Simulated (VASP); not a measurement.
# Rh (P6_3/mmc) in VASP: settings compared

Rh is run at these levels: PBE-based screened hybrid with 25 % exact exchange, PBE0, HSE06; tasks: single point.

Everything below comes from runs of VASP 6.6.1. Logs are shortened: lines on timing, memory, paths and dates and some standing lists are left out, and cuts for length are marked.

### Step 1. The cell of the first run

It takes space group P6_3/mmc (No. 194, hexagonal). Conventional cell: a = 2.722 Å, b = 2.722 Å, c = 4.231 Å, α = 90.00°, β = 90.00°, γ = 120.00°. Rh (site symmetry -6m2) has 12 Rh at 2.64 to 2.72 Å within 3.5 Å.

This isn't the form of Rh at room conditions, which is fcc.

### Step 2. Single point, PBE-based screened hybrid with 25 % exact exchange

File POSCAR:

```
Rh
1.0
    2.7216950161      0.0000000000      0.0000000000
   -1.3608475081      2.3570570253      0.0000000000
    0.0000000000      0.0000000000      4.2311826119
Rh
2
Direct
    0.3333333333      0.6666666667      0.2500000000
    0.6666666667      0.3333333333      0.7500000000
```

File INCAR.step1:

```
PREC = Accurate
ENCUT = 460
EDIFF = 1E-5
ISMEAR = -1
SIGMA = 0.05
LREAL = F
LASPH = T
NELM = 120
ALGO = Normal
ISIF = 2
LWAVE = T
LCHARG = F
GGA = PE
NBANDS = 24
GGA_COMPAT = F
```

File INCAR.step2:

```
PREC = Accurate
ENCUT = 460
EDIFF = 1E-6
ISMEAR = -1
SIGMA = 0.05
LREAL = F
LASPH = T
NELM = 120
ALGO = Normal
ISIF = 2
LWAVE = F
LCHARG = F
GGA = PE
LHFCALC = T
AEXX = 0.25
HFSCREEN = 0.3
PRECFOCK = Normal
ISTART = 1
NBANDS = 24
GGA_COMPAT = F
```

File KPOINTS:

```
regular mesh
0
Gamma
  6 6 3
```

Potentials or basis: VASP PAW PBE potentials, release 64 (Rh_sv_GW).

Run with:

```bash
> cat potpaw_PBE.64/Rh_sv_GW/POTCAR > POTCAR
> cp INCAR.step1 INCAR
> mpirun -np 1 vasp_std > vasp.out
> cp INCAR.step2 INCAR
> mpirun -np 1 vasp_std > vasp.out
```

OUTCAR:

```text
PREC = Accurate
   ENCUT = 460
   EDIFF = 1E-6
   ISMEAR = -1
   LREAL = F
   LASPH = T
   NELM = 120
   ISIF = 2
   GGA = PE
   LHFCALC = T
   AEXX = 0.25
   HFSCREEN = 0.3
   PRECFOCK = Normal
   ISTART = 1

 ion  position               nearest neighbor table
   1  0.333  0.667  0.250-   2 2.64   2 2.64   2 2.64   2 2.64   2 2.64   2 2.64
   2  0.667  0.333  0.750-   1 2.64   1 2.64   1 2.64   1 2.64   1 2.64   1 2.64

  LATTYP: Found a hexagonal cell.
 ALAT       =     2.7216950161
 C/A-ratio  =     1.5546130580

  Lattice vectors:

 A1 = (   2.7216950161,   0.0000000000,   0.0000000000)
 A2 = (  -1.3608475081,   2.3570570253,   0.0000000000)
 A3 = (   0.0000000000,   0.0000000000,   4.2311826119)

Analysis of symmetry for initial positions (statically):
=====================================================================
 Subroutine PRICEL returns:
 Original cell was already a primitive cell.

 Routine SETGRP: Setting up the symmetry group for a
 hexagonal supercell.

 Subroutine GETGRP returns: Found 24 space group operations
 (whereof 12 operations were pure point group operations)
 out of a pool of 24 trial point group operations.

The static configuration has the point symmetry D_3d.
 The point group associated with its full space group is D_6h.

Analysis of symmetry for dynamics (positions and initial velocities):
=====================================================================
 Subroutine PRICEL returns:
 Original cell was already a primitive cell.

 Routine SETGRP: Setting up the symmetry group for a
 hexagonal supercell.

 Subroutine GETGRP returns: Found 24 space group operations
 (whereof 12 operations were pure point group operations)
 out of a pool of 24 trial point group operations.

The dynamic configuration has the point symmetry D_3d.
 The point group associated with its full space group is D_6h.

 Subroutine INISYM returns: Found 24 space group operations
 (whereof 12 operations are pure point group operations),
 and found     1 'primitive' translations

----------------------------------------------------------------------------------------

                                     Primitive cell

  volume of cell :      27.1438

  direct lattice vectors                    reciprocal lattice vectors
     2.721695016  0.000000000  0.000000000     0.367418096  0.212128936  0.000000000
    -1.360847508  2.357057025  0.000000000     0.000000000  0.424257873  0.000000000
     0.000000000  0.000000000  4.231182612     0.000000000  0.000000000  0.236340544

  length of vectors
     2.721695016  2.721695016  4.231182612     0.424257873  0.424257873  0.236340544

  position of ions in fractional coordinates (direct lattice)
     0.333333333  0.666666667  0.250000000
     0.666666667  0.333333333  0.750000000

  ion indices of the primitive-cell ions
   primitive index   ion index
                 1           1
                 2           2

----------------------------------------------------------------------------------------

 KPOINTS: regular mesh

Automatic generation of k-mesh.
 Grid dimensions read from file:
 generate k-points for:    6    6    3

 Generating k-lattice:

  Cartesian coordinates                     Fractional coordinates (reciprocal lattice)
     0.061236349  0.035354823  0.000000000     0.166666667  0.000000000  0.000000000
     0.000000000  0.070709645  0.000000000     0.000000000  0.166666667  0.000000000
     0.000000000  0.000000000  0.078780181     0.000000000  0.000000000  0.333333333

  Length of vectors
     0.070709645  0.070709645  0.078780181

  Shift w.r.t. Gamma in fractional coordinates (k-lattice)
     0.000000000  0.000000000  0.000000000

 Subroutine IBZKPT returns following result:
 ===========================================

 Found     14 irreducible k-points:

 Following reciprocal coordinates:
            Coordinates               Weight
  0.000000  0.000000  0.000000      1.000000
  0.166667  0.000000  0.000000      6.000000
  0.333333  0.000000  0.000000      6.000000
  0.500000  0.000000  0.000000      3.000000
  0.166667  0.166667  0.000000      6.000000
  0.333333  0.166667  0.000000     12.000000
  0.333333  0.333333  0.000000      2.000000
  0.000000  0.000000  0.333333      2.000000
  0.166667  0.000000  0.333333     12.000000
  0.333333  0.000000  0.333333     12.000000
  0.500000  0.000000  0.333333      6.000000
  0.166667  0.166667  0.333333     12.000000
  0.333333  0.166667  0.333333     24.000000
  0.333333  0.333333  0.333333      4.000000
   k-points           NKPTS =     14   k-points in BZ     NKDIM =    108   number of bands    NBANDS=     24
   number of dos      NEDOS =    301   number of ions     NIONS =      2
   total plane-waves  NPLWV =  12000
   dimension x,y,z NGX =    20 NGY =   20 NGZ =   30
   dimension x,y,z NGXF=    40 NGYF=   40 NGZF=   60
   ions per type =               2
   NGX,Y,Z   is equivalent  to a cutoff of  12.22, 12.22, 11.79 a.u.
   NGXF,Y,Z  is equivalent  to a cutoff of  24.43, 24.43, 23.57 a.u.
 SYSTEM =  unknown system
   PREC   = accura    normal or accurate (medium, high low for compatibility)
   ISTART =      1    job   : 0-new  1-cont  2-samecut
   ICHARG =      0    charge: 1-file 2-atom 10-const
   ISPIN  =      1    spin polarized calculation?
   LNONCOLLINEAR =      F non collinear calculations
   LSORBIT =      F    spin-orbit coupling
   LASPH  =      T    aspherical Exc in radial PAW
   ENCUT  =  460.0 eV  33.81 Ry    5.81 a.u.   4.76  4.76  7.40*2*pi/ulx,y,z
   NELM   =    120;   NELMIN=  2; NELMDL=  0     # of ELM steps
   EDIFF  = 0.1E-05   stopping-criterion for ELM
   LREAL  =      F    real-space projection
   EDIFFG = 0.1E-04   stopping-criterion for IOM
   NSW    =      0    number of steps for IOM
   IBRION =     -1    ionic relax: 0-MD 1-quasi-New 2-CG
   NFREE  =      0    steps in history (QN), initial steepest desc. (CG)
   ISIF   =      2    stress and relaxation
   ISYM   =      3    0-nonsym 1-usesym 2-fastsym
   POTIM  = 0.5000    time-step for ionic-motion
   TEBEG  =    0.0;   TEEND  =   0.0 temperature during run
   PSTRESS=    0.0 pullay stress
   NELECT =      34.0000    total number of electrons
   NUPDOWN=      -1.0000    fix difference up-down
   EMIN   =  10.00;   EMAX   =-10.00  energy-range for DOS
   EFERMI =   0.00;   METHOD = LEGACY
   ISMEAR =    -1;   SIGMA  =   0.05  broadening in eV -4-tet -1-fermi 0-gaus
   EFERMI_NEDOS =   21; number of points for ismear=-14 and -15
   IALGO  =     38    algorithm
   IMIX   =      1    mixing-type and parameters
     AMIX     =   0.40;   BMIX     =  1.00
     AMIX_MAG =   1.60;   BMIX_MAG =  1.00
  volume/ion in A,a.u.               =      13.57        91.59
  Fermi-wavevector in a.u.,A,eV,Ry     =   1.764726  3.334849 42.372066  3.114259
  Thomas-Fermi vector in A             =   2.832648
   LORBIT       =      0    0 simple, 1 ext, 2 COOP (PROOUT), +10 PAW based schemes
   GGA     = PE    functional components
   LHFCALC =     T    Hartree Fock is set to
   PRECFOCK=normal    Normal, Fast or Accurate (Low or Medium for compatibility)
   ENCUT4O =  -1.0   cutoff for four orbital integrals eV
   NKREDX  =     1    reduce k-point grid by
   NKREDY  =     1    reduce k-point grid by
   NKREDZ  =     1    reduce k-point grid by
   AEXX    =    0.2500 exact exchange contribution
   HFSCREEN=    0.3000 screening length (either q_TF or 0.3 A-1)
   HFSCREENC=   0.3000 screening length for correlation (either q_TF or 0.3 A-1)
   ENCUTFOCK=  -1.0 apply spherical cutoff to Coloumb kernel
   IVDW    =     0    specifies the selected vdW correction
   LEPSILON=     F    determine dielectric tensor
   LRPA    =     F    only Hartree local field effects (RPA)
 non-spin polarized calculation
  energy-cutoff  :      460.00
  volume of cell :       27.14
 maximum number of plane-waves:       621
 NGX is ok and might be reduce to    20

 number of electron      33.9999991 magnetization

 Free energy of the ion-electron system (eV)
  ---------------------------------------------------
  ext. energy  EPLUGINS =         0.00000000
  ---------------------------------------------------
  free energy    TOTEN  =       -12.57947188 eV

  energy without entropy =      -12.55400708  energy(sigma->0) =      -12.56673948

 E-fermi :  10.6351     XC(G=0): -11.6663

 val. band max:       10.6032829728   @ k =   0.3333   0.1667   0.3333
 cond. band min:      10.7160147436   @ k =   0.3333   0.0000   0.3333
 fundamental gap:      0.1127317708
 Fermi energy:        10.6350734835

 k-point     1 :       0.0000    0.0000    0.0000
  band No.  band energies     occupation
      1     -72.6096      2.00000
      2     -72.4393      2.00000
      3     -39.6250      2.00000
      4     -38.7363      2.00000
      5     -38.7363      2.00000
      6     -38.6177      2.00000
[... 16 lines left out ...]
     23      30.2914      0.00000
     24      30.5588      0.00000

 k-point     2 :       0.1667    0.0000    0.0000
  band No.  band energies     occupation
      1     -72.5808      2.00000
      2     -72.4308      2.00000
      3     -39.5453      2.00000
      4     -38.8809      2.00000
      5     -38.7869      2.00000
      6     -38.7182      2.00000
[... 16 lines left out ...]
     23      30.3960      0.00000
     24      30.7494      0.00000

 k-point     3 :       0.3333    0.0000    0.0000
  band No.  band energies     occupation
      1     -72.5171      2.00000
      2     -72.4195      2.00000
      3     -39.3541      2.00000
      4     -39.1748      2.00000
      5     -39.0140      2.00000
      6     -38.8841      2.00000
[... 16 lines left out ...]
     23      26.5158      0.00000
     24      27.7269      0.00000

 k-point     4 :       0.5000    0.0000    0.0000
  band No.  band energies     occupation
      1     -72.4770      2.00000
      2     -72.4217      2.00000
      3     -39.3227      2.00000
      4     -39.2111      2.00000
      5     -39.1533      2.00000
      6     -38.9305      2.00000
[... 16 lines left out ...]
     23      24.4316      0.00000
     24      26.1949      0.00000

 k-point     5 :       0.1667    0.1667    0.0000
  band No.  band energies     occupation
      1     -72.5343      2.00000
      2     -72.4211      2.00000
      3     -39.4087      2.00000
      4     -39.0362      2.00000
      5     -39.0106      2.00000
      6     -38.8137      2.00000
[... 16 lines left out ...]
     23      25.2162      0.00000
     24      28.8750      0.00000

 k-point     6 :       0.3333    0.1667    0.0000
  band No.  band energies     occupation
      1     -72.4775      2.00000
      2     -72.4214      2.00000
      3     -39.2487      2.00000
      4     -39.2124      2.00000
      5     -39.1113      2.00000
      6     -38.9656      2.00000
[... 16 lines left out ...]
     23      23.2503      0.00000
     24      27.1595      0.00000

 k-point     7 :       0.3333    0.3333    0.0000
  band No.  band energies     occupation
      1     -72.4400      2.00000
      2     -72.4400      2.00000
      3     -39.2291      2.00000
      4     -39.0659      2.00000
      5     -39.0659      2.00000
      6     -39.0370      2.00000
[... 16 lines left out ...]
     23      26.8704      0.00000
     24      26.8764      0.00000

 k-point     8 :       0.0000    0.0000    0.3333
  band No.  band energies     occupation
      1     -72.5675      2.00000
      2     -72.4823      2.00000
      3     -39.3819      2.00000
      4     -38.8766      2.00000
      5     -38.6944      2.00000
      6     -38.6944      2.00000
[... 16 lines left out ...]
     23      28.5304      0.00000
     24      31.8899      0.00000

 k-point     9 :       0.1667    0.0000    0.3333
  band No.  band energies     occupation
      1     -72.5436      2.00000
      2     -72.4686      2.00000
      3     -39.3619      2.00000
      4     -38.9699      2.00000
      5     -38.8064      2.00000
      6     -38.7374      2.00000
[... 16 lines left out ...]
     23      29.0262      0.00000
     24      29.9398      0.00000

 k-point    10 :       0.3333    0.0000    0.3333
  band No.  band energies     occupation
      1     -72.4927      2.00000
      2     -72.4439      2.00000
      3     -39.3929      2.00000
      4     -39.2228      2.00000
      5     -38.9445      2.00000
      6     -38.8221      2.00000
[... 16 lines left out ...]
     23      26.9231      0.00000
     24      28.6962      0.00000

 k-point    11 :       0.5000    0.0000    0.3333
  band No.  band energies     occupation
      1     -72.4631      2.00000
      2     -72.4354      2.00000
      3     -39.4652      2.00000
      4     -39.3564      2.00000
      5     -38.9426      2.00000
      6     -38.8635      2.00000
[... 16 lines left out ...]
     23      26.9647      0.00000
     24      27.6543      0.00000

 k-point    12 :       0.1667    0.1667    0.3333
  band No.  band energies     occupation
      1     -72.5061      2.00000
      2     -72.4495      2.00000
      3     -39.3586      2.00000
      4     -39.1432      2.00000
      5     -38.8979      2.00000
      6     -38.8587      2.00000
[... 16 lines left out ...]
     23      27.0331      0.00000
     24      28.0307      0.00000

 k-point    13 :       0.3333    0.1667    0.3333
  band No.  band energies     occupation
      1     -72.4633      2.00000
      2     -72.4353      2.00000
      3     -39.3988      2.00000
      4     -39.3063      2.00000
      5     -39.0097      2.00000
      6     -38.8951      2.00000
[... 16 lines left out ...]
     23      24.3919      0.00000
     24      27.2473      0.00000

 k-point    14 :       0.3333    0.3333    0.3333
  band No.  band energies     occupation
      1     -72.4399      2.00000
      2     -72.4399      2.00000
      3     -39.3137      2.00000
      4     -39.3137      2.00000
      5     -39.1462      2.00000
      6     -38.9794      2.00000
[... 16 lines left out ...]
     23      23.1609      0.00000
     24      23.1609      0.00000

------------------------ aborting loop because EDIFF is reached ----------------------------------------

  FORCE on cell =-STRESS in cart. coord.  units (eV):
  Direction    XX          YY          ZZ          XY          YZ          ZX
  --------------------------------------------------------------------------------------
  -------------------------------------------------------------------------------------
  Total       -0.5715667     -0.5715667     -0.5851622      0.0000000      0.0000000      0.0000000
  in kB      -33.7369799    -33.7369799    -34.5394587      0.0000000      0.0000000      0.0000000
  external PRESSURE =     -34.0044728 kB  Pullay stress =       0.0000000 kB

 VOLUME and BASIS-vectors are now :
 -----------------------------------------------------------------------------
  energy-cutoff  :      460.00
  volume of cell :       27.14
      direct lattice vectors                 reciprocal lattice vectors
     2.721695016  0.000000000  0.000000000     0.367418096  0.212128936  0.000000000
    -1.360847508  2.357057025  0.000000000     0.000000000  0.424257873  0.000000000
     0.000000000  0.000000000  4.231182612     0.000000000  0.000000000  0.236340544

 POSITION                                       TOTAL-FORCE (eV/Angst)
 -----------------------------------------------------------------------------------
     -0.00000      1.57137      1.05780         0.000000     -0.000000      0.000000
      1.36085      0.78569      3.17339        -0.000000      0.000000     -0.000000
 -----------------------------------------------------------------------------------
    total drift:                                0.000000      0.000000     -0.000001

  FREE ENERGIE OF THE ION-ELECTRON SYSTEM (eV)
  ---------------------------------------------------
  free  energy   TOTEN  =       -12.5794718790 eV

  energy  without entropy=      -12.5540070802  energy(sigma->0) =      -12.56673948
```

Wall time 44 min (1 thread of AMD EPYC 7R13 (Zen 3), shared host); peak memory 0.22 GiB.

Results:

```
Free energy            : -12.5795 eV
Pressure               : -3.4 GPa
Band gap on the k mesh : zero (bands 17 and 18 overlap by 2.57 eV)
```

Stress tensor (GPa, compression positive):
```
-3.37  0.00  0.00
 0.00 -3.37  0.00
 0.00  0.00 -3.45
```

Caveat: the k points lie up to 0.49 Å⁻¹ apart, too coarse for converged energies and pressures of a metal; the PAW data sets were made with another functional, which shifts forces and pressure a little.

### Step 3. Single point, PBE0

This run uses another cell than the first one, of 15.16 Å³/atom.

File POSCAR:

```
Rh
1.0
    2.7845412492      0.0000000000      0.0000000000
   -1.3922706246      2.4114834597      0.0000000000
    0.0000000000      0.0000000000      4.5153441684
Rh
2
Direct
    0.3333333333      0.6666666667      0.2500000000
    0.6666666667      0.3333333333      0.7500000000
```

File INCAR.step1:

```
PREC     = Accurate       # precision mode
ENCUT    = 520            # plane-wave cutoff, eV
EDIFF    = 1E-5           # SCF threshold, eV
ISMEAR   = -1             # smearing method
SIGMA    = 0.05           # smearing width, eV
LREAL    = F              # projectors in reciprocal space
LASPH    = T              # aspherical terms in the spheres
NELM     = 60             # most SCF steps
ALGO     = Normal         # electronic algorithm
ISIF     = 2              # what is computed and relaxed
LWAVE    = T              # write WAVECAR
LCHARG   = F              # write CHGCAR
NBANDS   = 22             # bands
GGA      = PE             # functional
```

File INCAR.step2:

```
PREC     = Accurate       # precision mode
ENCUT    = 520            # plane-wave cutoff, eV
EDIFF    = 1E-6           # SCF threshold, eV
ISMEAR   = -1             # smearing method
SIGMA    = 0.05           # smearing width, eV
LREAL    = F              # projectors in reciprocal space
LASPH    = T              # aspherical terms in the spheres
NELM     = 60             # most SCF steps
ALGO     = Normal         # electronic algorithm
ISIF     = 2              # what is computed and relaxed
LWAVE    = F              # write WAVECAR
LCHARG   = F              # write CHGCAR
GGA      = PE             # functional
LHFCALC  = T              # exact exchange
AEXX     = 0.25           # exact-exchange fraction
PRECFOCK = Normal       
NBANDS   = 22             # bands
ISTART   = 1
```

File KPOINTS:

```
regular mesh
0
Gamma
  6 6 4
```

Potentials or basis: VASP PAW PBE potentials, release 64 (Rh_pv).

Run with:

```bash
> cat potpaw_PBE.64/Rh_pv/POTCAR > POTCAR
> cp INCAR.step1 INCAR
> mpirun -np 1 vasp_std > vasp.out
> cp INCAR.step2 INCAR
> mpirun -np 1 vasp_std > vasp.out
```

Wall time 2.5 h (1 thread of Intel Xeon Platinum 8488C (Sapphire Rapids), shared host); peak memory 0.17 GiB.

The run converged. Its results:

```yaml
Free_energy: -18.1010 eV
Pressure: -25.1 GPa
Band_gap_on_the_k_mesh: zero (bands 15 and 16 overlap by 3.11 eV)
```

Stress tensor (GPa, compression positive):
```
-22.77   0.00   0.00
  0.00 -22.77   0.00
  0.00   0.00 -29.91
```

Levels at points of the mesh, in eV from the Fermi level:
| k point | band 12 | band 13 | band 14 | band 15 | band 16 | band 17 | band 18 | band 19 |
| --- | --- | --- | --- | --- | --- | --- | --- | --- |
| (0.00, 0.00, 0.00) | -2.95 | -2.95 | -2.35 | -2.34 | 0.79 | 0.80 | 1.51 | 9.45 |
| (0.50, 0.00, 0.00) | -2.67 | -2.18 | 0.87 | 1.08 | 1.15 | 3.75 | 6.01 | 11.44 |
| (0.00, 0.00, 0.50) | -3.56 | -3.42 | -3.42 | -0.63 | -0.63 | -0.62 | -0.62 | 16.17 |
| (0.50, 0.00, 0.50) | -2.00 | -0.42 | -0.42 | 1.11 | 1.11 | 3.60 | 3.60 | 10.23 |

Caveat: the k points lie up to 0.43 Å⁻¹ apart, too coarse for converged energies and pressures of a metal; the PAW data sets were made with another functional, which shifts forces and pressure a little.

(Continued in part 2 of 2.)

The gap in the log of VASP goes by the Fermi energy; the results here count the filled bands.